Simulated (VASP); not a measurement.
The system is SiC5.

```
CELL_PARAMETERS angstrom
4.95856 0.00000 0.00000
-2.47928 4.29424 0.00000
0.00000 0.00000 4.04061
ATOMIC_POSITIONS crystal
Si 0.00000 0.00000 0.00000
C 0.33333 0.66667 0.00000
C 0.66667 0.33333 0.00000
C 0.50000 0.00000 0.50000
C 0.50000 0.50000 0.50000
C 0.00000 0.50000 0.50000
```

The cell was generated, and may not be a known phase.

- Program: VASP 6.6.1
- Task: relaxation of cell and atoms
- Functional: PBE
- Potentials or basis: VASP PAW PBE potentials, release 64 (Si, C_h)
- Cutoff: 1300 eV
- k mesh: 6 × 6 × 4
- Occupations: gaussian, width 0.1 eV
- Spin: no spin polarisation

At the start: pressure -24.6 GPa; volume 14.34 Å³/atom.

Task: Where does the relaxation end?

Result: Over 28 steps the energy falls by 1676.3 meV/atom and the volume is 10.35 Å³/atom (-27.8 %); space group P6/mmm (No. 191, to 0.1 Å) before and after.

The path:
```
step  energy change (eV)  largest force (eV/Å)  pressure (GPa)  volume (Å³)
   1              0.0000                0.0000          -24.64        86.04
   2             -3.5529                0.0000          -18.41        61.39
   3             -4.3120                0.0000           -4.74        51.70
   4             -4.3351                0.0000            1.05        49.38
   5             -4.3373                0.0000           -0.57        49.98
   6             -4.5624                0.0000            1.45        48.87
   7             -5.6090                0.0000           11.50        45.03
   8             -4.1841                0.0000          121.40        35.65
   9             -6.2923                0.0000           31.32        41.81
  10             -6.2433                0.0000           38.81        40.82
  11             -6.3019                0.0000           38.58        40.84
  12             -6.4613                0.0000           40.23        40.89
  13             -6.7143                0.0000           47.33        40.90
  14             -6.9488                0.0000           70.24        40.57
  15             -7.3182                0.0000           68.84        41.48
  16             -7.7360                0.0000           62.02        44.07
  17             -7.7298                0.0000           64.00        44.96
  18             -8.4439                0.0000           48.31        47.03
  19             -9.6818                0.0000           18.39        53.65
  20             -9.4211                0.0000          -19.05        68.67
  21            -10.0254                0.0000           -0.94        59.84
  22            -10.0262                0.0000            0.04        59.52
  23            -10.0298                0.0000            0.15        59.63
  24            -10.0397                0.0000            0.47        59.97
  25            -10.0532                0.0000            1.05        60.65
  26            -10.0466                0.0000            1.86        61.99
  27            -10.0560                0.0000            1.47        61.17
  28            -10.0577                0.0000           -0.41        62.08
```

Final structure:
```
Si C
1.0
     3.34634    0.00000    0.00000
    -1.67317    2.89801    0.00000
     0.00000    0.00000    6.40152
Si C
1 5
Direct
  0.00000 0.00000 0.00000
  0.33333 0.66667 0.00000
  0.66667 0.33333 0.00000
  0.50000 0.00000 0.50000
  0.50000 0.50000 0.50000
  0.00000 0.50000 0.50000
```

Caveat: the k points lie up to 0.36 Å⁻¹ apart in the final cell, too coarse for converged energies and pressures of a metal; the volume moved by over 15 % at a fixed basis, so the end points are rough.

Cost: the PBE cell relaxation behind this (6 atoms in its input) took 42 min of wall time on one MPI rank of Intel Xeon Platinum 8259CL (Skylake/Cascade Lake). The command was `mpirun -np 1 vasp_std > vasp.out`. The host was shared, so the time is rough.
